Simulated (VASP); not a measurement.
Input of a VASP 6.6.1 run:

INCAR

```
  PREC = Accurate
  ENCUT = 520
  EDIFF = 1E-7
  ISMEAR = 0
  SIGMA = 0.05
  LREAL = F
  LASPH = T
  NELM = 80
  ALGO = Normal
  ISIF = 2
  LWAVE = F
  LCHARG = T
  GGA = PE
  LELF = T
  LVHAR = T
  NELECT = 48.0
  NBANDS = 36
```

The input KPOINTS:

```
Automatic mesh
0
Gamma
  6 6 6
```

POSCAR

```
HC12
1.0
   -3.5715485858     -1.7857742929     -1.7857742929
   -1.7857742929     -3.5715485858      1.7857742929
   -3.5715485858      1.7857742929      1.7857742929
C H
12 1
Direct
    0.9166666667      0.6666666667      0.2500000000
    0.5833333333      0.3333333333      0.2500000000
    0.2500000000      0.0000000000      0.2500000000
    0.0833333333      0.3333333333      0.7500000000
    0.7500000000      0.0000000000      0.7500000000
    0.4166666667      0.6666666667      0.7500000000
    0.5416666667      0.6666666667      0.3750000000
    0.2083333333      0.3333333333      0.3750000000
    0.8750000000      0.0000000000      0.3750000000
    0.7083333333      0.3333333333      0.8750000000
    0.3750000000      0.0000000000      0.8750000000
    0.0416666667      0.6666666667      0.8750000000
    0.6875000000      0.8750000000     -0.1875000000
```

Potentials or basis: VASP PAW PBE potentials, release 64 (C, H).

The run is started by

```sh
$ cat potpaw_PBE.64/C/POTCAR potpaw_PBE.64/H/POTCAR > POTCAR
$ mpirun -np 1 vasp_std > vasp.out
```

Q: What does it give for the largest force?

A: 49.172 eV/Å.

Forces in eV/Å, atoms in the order of the input:
```
C    -0.067   0.125   0.349
C    -0.170   0.231   0.259
C    -0.765   0.132   0.169
C     0.353  -0.691  -0.707
C   -15.268 -46.720  -1.451
C     0.692  -0.297  -0.476
C     0.180  -0.110  -0.194
C     0.174  -0.292  -0.297
C     0.728  -0.352  -0.419
C    -0.536   0.989   0.668
C     4.026   2.459   5.346
C    -2.473   0.943  -1.476
H    13.125  43.583  -1.773
```

Caveat: the cell carries a net charge on a neutralising background, which shifts energy and pressure; atoms lie so close that the PAW spheres overlap strongly, which falsifies energies and pressures.

Time and hardware: the PBE single point behind this (13 atoms in its input) took 6.9 min on one MPI rank of Intel Xeon Platinum 8488C (Sapphire Rapids). The host was shared with other jobs, which can slow a run.
